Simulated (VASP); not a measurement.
# LiBr (Fm-3m) in VASP: notebook

Runs on LiBr. Level: PBE. Tasks: single point, relaxation of cell and atoms.

All numbers are computed with VASP 6.6.1; they aren't measurements. Logs are shortened: lines on timing, memory, paths and dates and some standing lists are left out, and cuts for length are marked.

### 1 The cell of the first run

The structure is cubic, space group Fm-3m (No. 225). The conventional cell has a = 5.511 Å, b = 5.511 Å, c = 5.511 Å, α = 90.00°, β = 90.00°, γ = 90.00°. Li (site symmetry m-3m) has 6 Br at 2.76 Å within 3.6 Å. Within 3.6 Å of Br (site symmetry m-3m) lie 6 Li at 2.76 Å.

### 2 Single point, PBE

File INCAR:

```
SYSTEM = LiBr
PREC = Accurate ; ENCUT = 750
EDIFF = 1E-6 ; ISMEAR = 0
SIGMA = 0.02 ; LREAL = .False.
LASPH = .True. ; NELM = 120
ALGO = Normal ; ISIF = 2
LWAVE = .False. ; LCHARG = .False.
GGA = PE ; NBANDS = 12
GGA_COMPAT = .False.
```

File KPOINTS:

```
regular mesh
0
Gamma
  8 8 8
  0 0 0
```

File POSCAR:

```
LiBr
1.0
    0.0000000000      2.7554792544      2.7554792544
    2.7554792544      0.0000000000      2.7554792544
    2.7554792544      2.7554792544      0.0000000000
Li Br
1 1
Direct
    0.0000000000      0.0000000000      0.0000000000
    0.5000000000      0.5000000000      0.5000000000
```

Potentials or basis: VASP PAW PBE potentials, release 64 (Li_sv, Br).

Command:

```bash
cat potpaw_PBE.64/Li_sv/POTCAR potpaw_PBE.64/Br/POTCAR > POTCAR
mpirun -np 1 vasp_std > vasp.out
```

OUTCAR:

```text
SYSTEM = LiBr
   PREC = Accurate
   ENCUT = 750
   EDIFF = 1E-6
   ISMEAR = 0
   LREAL = .False.
   LASPH = .True.
   NELM = 120
   ISIF = 2
   GGA = PE

 ion  position               nearest neighbor table
   1  0.000  0.000  0.000-
   2  0.500  0.500  0.500-

  LATTYP: Found a face centered cubic cell.
 ALAT       =     5.5109585088

  Lattice vectors:

 A1 = (   0.0000000000,   2.7554792544,   2.7554792544)
 A2 = (   2.7554792544,   0.0000000000,   2.7554792544)
 A3 = (   2.7554792544,   2.7554792544,   0.0000000000)

Analysis of symmetry for initial positions (statically):
=====================================================================
 Subroutine PRICEL returns:
 Original cell was already a primitive cell.

 Routine SETGRP: Setting up the symmetry group for a
 face centered cubic supercell.

 Subroutine GETGRP returns: Found 48 space group operations
 (whereof 48 operations were pure point group operations)
 out of a pool of 48 trial point group operations.

The static configuration has the point symmetry O_h .

Analysis of symmetry for dynamics (positions and initial velocities):
=====================================================================
 Subroutine PRICEL returns:
 Original cell was already a primitive cell.

 Routine SETGRP: Setting up the symmetry group for a
 face centered cubic supercell.

 Subroutine GETGRP returns: Found 48 space group operations
 (whereof 48 operations were pure point group operations)
 out of a pool of 48 trial point group operations.

The dynamic configuration has the point symmetry O_h .

 Subroutine INISYM returns: Found 48 space group operations
 (whereof 48 operations are pure point group operations),
 and found     1 'primitive' translations

----------------------------------------------------------------------------------------

                                     Primitive cell

  volume of cell :      41.8429

  direct lattice vectors                    reciprocal lattice vectors
     0.000000000  2.755479254  2.755479254    -0.181456637  0.181456637  0.181456637
     2.755479254  0.000000000  2.755479254     0.181456637 -0.181456637  0.181456637
     2.755479254  2.755479254  0.000000000     0.181456637  0.181456637 -0.181456637

  length of vectors
     3.896836132  3.896836132  3.896836132     0.314292115  0.314292115  0.314292115

  position of ions in fractional coordinates (direct lattice)
     0.000000000  0.000000000  0.000000000
     0.500000000  0.500000000  0.500000000

  ion indices of the primitive-cell ions
   primitive index   ion index
                 1           1
                 2           2

----------------------------------------------------------------------------------------

 KPOINTS: regular mesh

Automatic generation of k-mesh.
 Grid dimensions read from file:
 generate k-points for:    8    8    8

 Generating k-lattice:

  Cartesian coordinates                     Fractional coordinates (reciprocal lattice)
    -0.022682080  0.022682080  0.022682080     0.125000000  0.000000000  0.000000000
     0.022682080 -0.022682080  0.022682080     0.000000000  0.125000000  0.000000000
     0.022682080  0.022682080 -0.022682080     0.000000000  0.000000000  0.125000000

  Length of vectors
     0.039286514  0.039286514  0.039286514

  Shift w.r.t. Gamma in fractional coordinates (k-lattice)
     0.000000000  0.000000000  0.000000000

 Subroutine IBZKPT returns following result:
 ===========================================

 Found     29 irreducible k-points:

 Following reciprocal coordinates:
            Coordinates               Weight
  0.000000  0.000000  0.000000      1.000000
  0.125000  0.000000  0.000000      8.000000
  0.250000  0.000000  0.000000      8.000000
  0.375000  0.000000  0.000000      8.000000
  0.500000  0.000000  0.000000      4.000000
  0.125000  0.125000  0.000000      6.000000
[... 16 lines left out ...]
  0.500000  0.250000  0.125000     48.000000
 -0.375000  0.250000  0.125000     24.000000
 [... further k-points ...]
   k-points           NKPTS =     29   k-points in BZ     NKDIM =     29   number of bands    NBANDS=     12
   number of dos      NEDOS =    301   number of ions     NIONS =      2
   total plane-waves  NPLWV =  46656
   dimension x,y,z NGX =    36 NGY =   36 NGZ =   36
   dimension x,y,z NGXF=    72 NGYF=   72 NGZF=   72
   ions per type =               1   1
   NGX,Y,Z   is equivalent  to a cutoff of  15.36, 15.36, 15.36 a.u.
   NGXF,Y,Z  is equivalent  to a cutoff of  30.72, 30.72, 30.72 a.u.
 SYSTEM =  LiBr
   PREC   = accura    normal or accurate (medium, high low for compatibility)
   ISTART =      0    job   : 0-new  1-cont  2-samecut
   ICHARG =      2    charge: 1-file 2-atom 10-const
   ISPIN  =      1    spin polarized calculation?
   LNONCOLLINEAR =      F non collinear calculations
   LSORBIT =      F    spin-orbit coupling
   LASPH  =      T    aspherical Exc in radial PAW
   ENCUT  =  750.0 eV  55.12 Ry    7.42 a.u.   8.70  8.70  8.70*2*pi/ulx,y,z
   NELM   =    120;   NELMIN=  2; NELMDL= -5     # of ELM steps
   EDIFF  = 0.1E-05   stopping-criterion for ELM
   LREAL  =      F    real-space projection
   EDIFFG = 0.1E-04   stopping-criterion for IOM
   NSW    =      0    number of steps for IOM
   IBRION =     -1    ionic relax: 0-MD 1-quasi-New 2-CG
   NFREE  =      0    steps in history (QN), initial steepest desc. (CG)
   ISIF   =      2    stress and relaxation
   ISYM   =      2    0-nonsym 1-usesym 2-fastsym
   POTIM  = 0.5000    time-step for ionic-motion
   TEBEG  =    0.0;   TEEND  =   0.0 temperature during run
   PSTRESS=    0.0 pullay stress
   NELECT =      10.0000    total number of electrons
   NUPDOWN=      -1.0000    fix difference up-down
   EMIN   =  10.00;   EMAX   =-10.00  energy-range for DOS
   EFERMI =   0.00;   METHOD = LEGACY
   ISMEAR =     0;   SIGMA  =   0.02  broadening in eV -4-tet -1-fermi 0-gaus
   EFERMI_NEDOS =   21; number of points for ismear=-14 and -15
   IALGO  =     38    algorithm
   IMIX   =      4    mixing-type and parameters
     AMIX     =   0.40;   BMIX     =  1.00
     AMIX_MAG =   1.60;   BMIX_MAG =  1.00
  volume/ion in A,a.u.               =      20.92       141.18
  Fermi-wavevector in a.u.,A,eV,Ry     =   1.015939  1.919847 14.043013  1.032132
  Thomas-Fermi vector in A             =   2.149254
   LORBIT       =      0    0 simple, 1 ext, 2 COOP (PROOUT), +10 PAW based schemes
   GGA     = PE    functional components
   LHFCALC =     F    Hartree Fock is set to
   AEXX    =    0.0000 exact exchange contribution
   IVDW    =     0    specifies the selected vdW correction
   LEPSILON=     F    determine dielectric tensor
   LRPA    =     F    only Hartree local field effects (RPA)
 non-spin polarized calculation
 Gauss-broadening in eV      SIGMA  =   0.02
  energy-cutoff  :      750.00
  volume of cell :       41.84
 maximum number of plane-waves:      1964
   NGX = 17   NGY = 17   NGZ = 17

 number of electron      10.0000001 magnetization

 Free energy of the ion-electron system (eV)
  ---------------------------------------------------
  ext. energy  EPLUGINS =         0.00000000
  ---------------------------------------------------
  free energy    TOTEN  =        -6.64151028 eV

  energy without entropy =       -6.64151028  energy(sigma->0) =       -6.64151028

 E-fermi :   0.4688     XC(G=0):  -8.4036

 val. band max:        0.2740936608   @ k =   0.0000   0.0000   0.0000
 cond. band min:       5.1932408087   @ k =   0.0000   0.0000   0.0000
 fundamental gap:      4.9191471478
 Fermi energy:         0.4688003710

 k-point     1 :       0.0000    0.0000    0.0000
  band No.  band energies     occupation
      1     -44.1314      2.00000
      2     -13.1401      2.00000
      3       0.2741      2.00000
      4       0.2741      2.00000
      5       0.2741      2.00000
      6       5.1932      0.00000
      7      10.7705      0.00000
      8      10.7705      0.00000
      9      10.7705      0.00000
     10      12.4912      0.00000
     11      12.4912      0.00000
     12      12.4912      0.00000

 k-point     2 :       0.1250    0.0000    0.0000
  band No.  band energies     occupation
      1     -44.1313      2.00000
      2     -13.0776      2.00000
      3      -0.3053      2.00000
      4       0.2323      2.00000
      5       0.2323      2.00000
      6       5.7175      0.00000
      7      10.0282      0.00000
      8      10.5856      0.00000
      9      10.5856      0.00000
     10      11.6745      0.00000
     11      11.6745      0.00000
     12      12.8606      0.00000

 k-point     3 :       0.2500    0.0000    0.0000
  band No.  band energies     occupation
      1     -44.1309      2.00000
      2     -12.9195      2.00000
      3      -1.3860      2.00000
      4       0.1372      2.00000
      5       0.1372      2.00000
      6       6.2285      0.00000
      7       9.4628      0.00000
      8       9.4628      0.00000
      9       9.9867      0.00000
     10      12.6076      0.00000
     11      12.6076      0.00000
     12      13.2323      0.00000
[... 286 lines left out ...]
 k-point    23 :       0.5000    0.2500    0.1250
  band No.  band energies     occupation
      1     -44.1304      2.00000
      2     -12.6486      2.00000
      3      -2.0846      2.00000
      4      -0.9575      2.00000
      5      -0.2338      2.00000
      6       7.4635      0.00000
      7       8.1891      0.00000
      8       9.4028      0.00000
      9      10.2992      0.00000
     10      12.9248      0.00000
     11      15.6565      0.00000
     12      16.0393      0.00000

 k-point    24 :      -0.3750    0.2500    0.1250
  band No.  band energies     occupation
      1     -44.1303      2.00000
      2     -12.5863      2.00000
      3      -2.2996      2.00000
      4      -1.0524      2.00000
      5      -0.3267      2.00000
      6       7.3216      0.00000
      7       8.1470      0.00000
      8       9.4744      0.00000
      9      10.9163      0.00000
     10      13.8075      0.00000
     11      14.1985      0.00000
     12      16.8088      0.00000

 [... further k-points ...]

------------------------ aborting loop because EDIFF is reached ----------------------------------------

  FORCE on cell =-STRESS in cart. coord.  units (eV):
  Direction    XX          YY          ZZ          XY          YZ          ZX
  --------------------------------------------------------------------------------------
  -------------------------------------------------------------------------------------
  Total       -0.0128832     -0.0128832     -0.0128832     -0.0000000      0.0000000     -0.0000000
  in kB       -0.4933031     -0.4933031     -0.4933031     -0.0000000      0.0000000     -0.0000000
  external PRESSURE =      -0.4933031 kB  Pullay stress =       0.0000000 kB

 VOLUME and BASIS-vectors are now :
 -----------------------------------------------------------------------------
  energy-cutoff  :      750.00
  volume of cell :       41.84
      direct lattice vectors                 reciprocal lattice vectors
     0.000000000  2.755479254  2.755479254    -0.181456637  0.181456637  0.181456637
     2.755479254  0.000000000  2.755479254     0.181456637 -0.181456637  0.181456637
     2.755479254  2.755479254  0.000000000     0.181456637  0.181456637 -0.181456637

 POSITION                                       TOTAL-FORCE (eV/Angst)
 -----------------------------------------------------------------------------------
      0.00000      0.00000      0.00000        -0.000000      0.000000      0.000000
      2.75548      2.75548      2.75548         0.000000     -0.000000     -0.000000
 -----------------------------------------------------------------------------------
    total drift:                                0.000000      0.000000      0.000000

  FREE ENERGIE OF THE ION-ELECTRON SYSTEM (eV)
  ---------------------------------------------------
  free  energy   TOTEN  =        -6.6415102809 eV

  energy  without entropy=       -6.6415102809  energy(sigma->0) =       -6.64151028
```

It took 36 s on 1 thread of Intel Xeon 8259CL, shared host; peak memory 0.21 GiB.

What came out:

* Free energy: -6.6415 eV
* Pressure: 0.0 GPa
* Band gap on the k mesh: 4.92 eV, direct

Levels at points of the mesh, in eV from the valence-band top:
| k point | band 1 | band 2 | band 3 | band 4 | band 5 | band 6 | band 7 | band 8 | band 9 | band 10 |
| --- | --- | --- | --- | --- | --- | --- | --- | --- | --- | --- |
| (0.00, 0.00, 0.00) | -44.41 | -13.41 | 0.00 | 0.00 | 0.00 | 4.92 | 10.50 | 10.50 | 10.50 | 12.22 |
| (0.50, 0.00, 0.00) | -44.40 | -12.95 | -2.85 | -0.26 | -0.26 | 5.62 | 8.10 | 8.10 | 11.70 | 14.01 |
| (0.50, 0.50, 0.00) | -44.40 | -12.76 | -2.85 | -1.13 | -1.13 | 6.24 | 7.12 | 11.58 | 12.40 | 12.40 |

PBE gaps usually lie below the measured ones, often by a third to a half.

### 3 Relaxation of cell and atoms, PBE

This run uses another cell than the first one, of 21.94 Å³/atom, 1.048 times its volume.

File INCAR:

```
SYSTEM = LiBr
PREC = Accurate ; ENCUT = 750
EDIFF = 1E-7 ; ISMEAR = 0
SIGMA = 0.02 ; LREAL = .False.
LASPH = .True. ; NELM = 120
ALGO = Normal ; ISIF = 3
LWAVE = .False. ; LCHARG = .False.
GGA = PE ; IBRION = 2
NSW = 80 ; EDIFFG = -0.01
GGA_COMPAT = .False. ; NELMIN = 4
```

KPOINTS is that of step 2.

File POSCAR:

```
LiBr
1.0
    0.0000000000      2.7992810363      2.7992810363
    2.7992810363      0.0000000000      2.7992810363
    2.7992810363      2.7992810363      0.0000000000
Li Br
1 1
Direct
    0.0000000000      0.0000000000      0.0000000000
    0.5000000000      0.5000000000      0.5000000000
```

Potentials or basis: VASP PAW PBE potentials, release 64 (Li_sv, Br).

Command:

```bash
cat potpaw_PBE.64/Li_sv/POTCAR potpaw_PBE.64/Br/POTCAR > POTCAR
mpirun -np 1 vasp_std > vasp.out
```

OUTCAR:

```text
SYSTEM = LiBr
   PREC = Accurate
   ENCUT = 750
   EDIFF = 1E-7
   ISMEAR = 0
   LREAL = .False.
   LASPH = .True.
   NELM = 120
   ISIF = 3
   GGA = PE
   IBRION = 2
   NSW = 80
   EDIFFG = -0.01
   NELMIN = 4

 ion  position               nearest neighbor table
   1  0.000  0.000  0.000-
   2  0.500  0.500  0.500-

  LATTYP: Found a face centered cubic cell.
 ALAT       =     5.5985620726

  Lattice vectors:

 A1 = (   0.0000000000,   2.7992810363,   2.7992810363)
 A2 = (   2.7992810363,   0.0000000000,   2.7992810363)
 A3 = (   2.7992810363,   2.7992810363,   0.0000000000)

Analysis of symmetry for initial positions (statically):
=====================================================================
 Subroutine PRICEL returns:
 Original cell was already a primitive cell.

 Routine SETGRP: Setting up the symmetry group for a
 face centered cubic supercell.

 Subroutine GETGRP returns: Found 48 space group operations
 (whereof 48 operations were pure point group operations)
 out of a pool of 48 trial point group operations.

The static configuration has the point symmetry O_h .

Analysis of symmetry for dynamics (positions and initial velocities):
[... 171 lines left out ...]
  in kB      -11.3858144    -11.3858144    -11.3858144      0.0000000      0.0000000     -0.0000000
  external PRESSURE =     -11.3858144 kB  Pullay stress =       0.0000000 kB
[... 59 lines left out ...]
--------------------------------------- Ionic step        3  -------------------------------------------

 number of electron      10.0000001 magnetization

 Free energy of the ion-electron system (eV)
  ---------------------------------------------------
  ext. energy  EPLUGINS =         0.00000000
  ---------------------------------------------------
  free energy    TOTEN  =        -6.64191420 eV

  energy without entropy =       -6.64191420  energy(sigma->0) =       -6.64191420

 E-fermi :   0.3497     XC(G=0):  -8.3995

 val. band max:        0.2672725116   @ k =   0.0000   0.0000   0.0000
 cond. band min:       5.1807794600   @ k =   0.0000   0.0000   0.0000
 fundamental gap:      4.9135069483
 Fermi energy:         0.3496715665

 k-point     1 :       0.0000    0.0000    0.0000
  band No.  band energies     occupation
      1     -44.1391      2.00000
      2     -13.1436      2.00000
      3       0.2673      2.00000
      4       0.2673      2.00000
      5       0.2673      2.00000
      6       5.1808      0.00000
      7      10.7627      0.00000
      8      10.7627      0.00000
      9      10.7627      0.00000
[... 265 lines left out ...]
 k-point    24 :      -0.3750    0.2500    0.1250
  band No.  band energies     occupation
      1     -44.1380      2.00000
      2     -12.5912      2.00000
      3      -2.3026      2.00000
      4      -1.0569      2.00000
      5      -0.3324      2.00000
      6       7.3130      0.00000
      7       8.1382      0.00000
      8       9.4653      0.00000
      9      10.9029      0.00000

 [... further k-points ...]

------------------------ aborting loop because EDIFF is reached ----------------------------------------

  FORCE on cell =-STRESS in cart. coord.  units (eV):
  Direction    XX          YY          ZZ          XY          YZ          ZX
  --------------------------------------------------------------------------------------
  -------------------------------------------------------------------------------------
  Total       -0.0193755     -0.0193755     -0.0193755     -0.0000000     -0.0000000     -0.0000000
  in kB       -0.7411519     -0.7411519     -0.7411519     -0.0000000     -0.0000000     -0.0000000
  external PRESSURE =      -0.7411519 kB  Pullay stress =       0.0000000 kB
[... 17 lines left out ...]
  FREE ENERGIE OF THE ION-ELECTRON SYSTEM (eV)
  ---------------------------------------------------
  free  energy   TOTEN  =        -6.6419142031 eV

  energy  without entropy=       -6.6419142031  energy(sigma->0) =       -6.64191420

 reached required accuracy - stopping structural energy minimisation
```

CONTCAR:

```text
LiBr
   1.00000000000000
     0.0000000000000000    2.7563972853300838    2.7563972853300838
     2.7563972853300838    0.0000000000000000    2.7563972853300838
     2.7563972853300838    2.7563972853300838   -0.0000000000000000
  Li              Br
     1     1
Direct
     0.0000000000000000    0.0000000000000000    0.0000000000000000
     0.5000000000000000    0.5000000000000000    0.5000000000000000

  0.00000000E+00  0.00000000E+00  0.00000000E+00
  0.00000000E+00  0.00000000E+00  0.00000000E+00
```

Run time: 81 s. Hardware: 1 thread of Intel Xeon 8259CL, shared host; peak memory 0.22 GiB.

Results:

* Free energy: -6.6419 eV
* Relaxed volume: 20.94 Å³/atom
* Relaxed cell: a = 3.898 Å, b = 3.898 Å, c = 3.898 Å, α = 60.00°, β = 60.00°, γ = 60.00°
* Space group after relaxing (to 0.05 Å): Fm-3m (No. 225)
* Energy gained by relaxing: 3.9 meV/atom
* Ionic steps: 3
* Pressure after relaxing: -0.1 GPa
* Band gap on the k mesh: 4.91 eV, direct

The path:
```tsv
step	energy change (eV)	largest force (eV/Å)	pressure (GPa)	volume (Å³)
1	0.0000	0.0000	-1.14	43.87
2	-0.0055	0.0000	-0.65	42.89
3	-0.0078	0.0000	-0.07	41.88
```

Final structure:
```xyz
2
Lattice="0.0000 2.7564 2.7564 2.7564 0.0000 2.7564 2.7564 2.7564 0.0000" Properties=species:S:1:pos:R:3 pbc="T T T"
Li    0.0000    0.0000    0.0000
Br    2.7564    2.7564    2.7564
```

Expect the measured gap to be larger: semilocal functionals such as PBE lack the derivative discontinuity.
